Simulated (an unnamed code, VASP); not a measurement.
## Zn2Ga2O3 in VASP and in the unnamed code

INCAR

```
SYSTEM = Zn2Ga2O3
  PREC = Accurate
  ENCUT = 520
  EDIFF = 1E-7
  ISMEAR = 0
  SIGMA = 0.1
  LREAL = .False.
  LASPH = .True.
  NELM = 150
  ALGO = Normal
  ISIF = 2
  LWAVE = .False.
  LCHARG = .False.
  ISPIN = 2
  MAGMOM = 0 0 0 0 1 1 1
  LORBIT = 11
  GGA = PE
  NBANDS = 47
```

The input KPOINTS:

```
regular mesh
0
Gamma
  6 6 2
  0 0 0
```

File POSCAR:

```
Zn2Ga2O3
1.0
    3.0319722976      0.0000000000      0.0000000000
   -1.5159861488      2.6257650333      0.0000000000
    0.0000000000      0.0000000000     13.3072229523
Zn Ga O
2 2 3
Direct
    0.0000000000      0.0000000000      0.6380535480
    0.6666666667      0.3333333333      0.8071655014
    0.0000000000      0.0000000000      0.3198881480
    0.6666666667      0.3333333333      0.0881327932
    0.0000000000      0.0000000000      0.1826072916
    0.6666666667      0.3333333333      0.3716761651
    0.3333333333      0.6666666667      0.0274765527
```

Input for the unnamed code:

```yaml
crystal:
  lattice:
    - [3.0319722976, 0.0, 0.0]
    - [-1.5159861488, 2.6257650333, 0.0]
    - [0.0, 0.0, 13.3072229523]
  atoms:
    - { symbol: Zn, position: [0.0, 0.0, 0.638053548] }
    - { symbol: Zn, position: [0.6666666667, 0.3333333333, 0.8071655014] }
    - { symbol: Ga, position: [0.0, 0.0, 0.319888148] }
    - { symbol: Ga, position: [0.6666666667, 0.3333333333, 0.0881327932] }
    - { symbol: O, position: [0.0, 0.0, 0.1826072916], spin: 1.0 }
    - { symbol: O, position: [0.6666666667, 0.3333333333, 0.3716761651], spin: 1.0 }
    - { symbol: O, position: [0.3333333333, 0.6666666667, 0.0274765527], spin: 1.0 }
basis:
  ecutwfc: 420
kpoints:
  mp_grid: { grid: [6, 6, 2] }
hamiltonian:
  xc: pbe
scf:
  occupations: { method: gaussian, width: 0.1 }
  lower_state_search: "off"
output:
  forces: true
  stress: true
  eigenvalues: true
  populations: true
magnetization:
  spin_polarized: true
```

Alike in both runs: task single point; functional PBE; k mesh 6 × 6 × 2; occupations gaussian, width 0.1 eV; collinear spin.

|  | VASP | unnamed code |
| --- | --- | --- |
| version | VASP 6.6.1 | unnamed code |
| potentials or method | VASP PAW PBE potentials, release 64 (Zn, Ga_d, O) | scalar-relativistic, plane waves, PAW |
| plane-wave cutoff (eV) | 520 | 420 |
| valence electrons in the cell | 68 | 68 |

```tsv
	VASP	unnamed code	unnamed code less VASP
gap on the k mesh at the Fermi level (eV)	none	none	-
pressure (GPa)	1.1	0.7	-0.40
traceless stress, the component that is largest in VASP (GPa)	0.63	0.76	+0.129
rms of the force components (eV/Å)	0.100	0.093	-0.0073
net moment per atom (μB)	0.02	0.02	-0.001
```

Atom by atom the forces differ by 0.016 eV/Å (rms over components). A gap of «none» marks a metal or a gap that the smearing closes. With one functional, cell and mesh, what is left measures potentials, basis and numerics. The unnamed code's warnings: seeded moment not kept.

The k mesh is coarse, so the values compare programs but aren't converged.

Run times:

- unnamed code: 28 s of wall time on 1 thread of an Intel Xeon at 2.7 GHz, started by `dft run input.yaml --threads 1 --pin off --max-ram 2560MiB --backend cpu --events-out ev --progress --plain --runs-dir out`.

Each time is that of a single run on a shared host, so it is rough. A run may also have computed things that aren't shown. The unnamed code was a development build.
